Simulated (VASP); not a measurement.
BaCaS2, 4 atoms in the cell. Symmetry: P4/mmm, No. 123, tetragonal system. Conventional cell: a = 4.334 Å, b = 4.334 Å, c = 6.119 Å, α = 90.00°, β = 90.00°, γ = 90.00°. Ca (site symmetry 4/mmm) has 6 S at 3.06 Å within 4.0 Å. S (site symmetry 4/mmm) has 2 Ca at 3.06 Å and 4 Ba at 3.06 Å within 4.0 Å. Within 4.0 Å of S (site symmetry 4/mmm) lie 2 Ba at 3.06 Å and 4 Ca at 3.06 Å. Within 4.0 Å of Ba (site symmetry 4/mmm) lie 6 S at 3.06 Å. 

- Program: VASP 6.6.1
- Task: single point
- Functional: r2SCAN
- Potentials or basis: VASP PAW PBE potentials, release 64 (Ca_sv, S, Ba_sv)
- Cutoff: 550 eV
- k mesh: 4 × 4 × 2
- Occupations: gaussian, width 0.01 eV
- Spin: no spin polarisation
- Dipole correction: no
- Further INCAR settings: ALGO = Normal; EDIFF = 1e-06; NBANDS = 24

Potentials or basis: VASP PAW PBE potentials, release 64 (Ca_sv, S, Ba_sv).

Launch:

```sh
$ cat potpaw_PBE.64/Ca_sv/POTCAR potpaw_PBE.64/S/POTCAR potpaw_PBE.64/Ba_sv/POTCAR > POTCAR
$ cp INCAR.step1 INCAR
$ mpirun -np 1 vasp_std > vasp.out
$ cp INCAR.step2 INCAR
$ mpirun -np 1 vasp_std > vasp.out
```

Hardware: 1 thread of AMD EPYC (Zen 3), with other jobs on the host.

Estimate the wall time of this run.

It took 2.6 min on 1 thread of AMD EPYC (Zen 3) (shared host), peak memory 0.24 GiB. Counts: k points 12.
